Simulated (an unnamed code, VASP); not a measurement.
**AlCu: VASP beside the unnamed code**

```
Al Cu
1.0
     3.00615   -0.15822   -0.15822
    -0.15822    3.00615   -0.15822
    -0.15822   -0.15822    3.00615
Al Cu
1 1
Cartesian
  0.0000 0.0000 0.0000
  1.3449 1.3449 1.3449
```

Alike in both runs: task single point; functional PBEsol; k mesh 18 × 18 × 18; occupations gaussian, width 0.15 eV; no spin polarisation.

|  | VASP | unnamed code |
| --- | --- | --- |
| version | VASP 6.6.1 | unnamed code |
| potentials or method | VASP PAW PBE potentials, release 64 (Al, Cu) | scalar-relativistic, plane waves, PAW |
| plane-wave cutoff (eV) | 520 | 420 |
| valence electrons in the cell | 14 | 22 |

The unnamed code gave:

| Quantity | Value |
| --- | --- |
| gap on the k mesh at the Fermi level (eV) | none |
| pressure (GPa) | 1.0 |
| traceless stress, the component that is largest in VASP (GPa) | 10.69 |

Task: What did VASP give for the same quantities?

Result: gap on the k mesh at the Fermi level (eV): none; pressure (GPa): 1.0; traceless stress, the component that is largest in VASP (GPa): 10.72.

VASP's potentials were made for PBE, not for PBEsol. A gap of «none» marks a metal or a gap that the smearing closes. VASP's potentials hold 14 valence electrons a cell and the unnamed code's 22, so a difference there can come from the potentials and not from the codes.
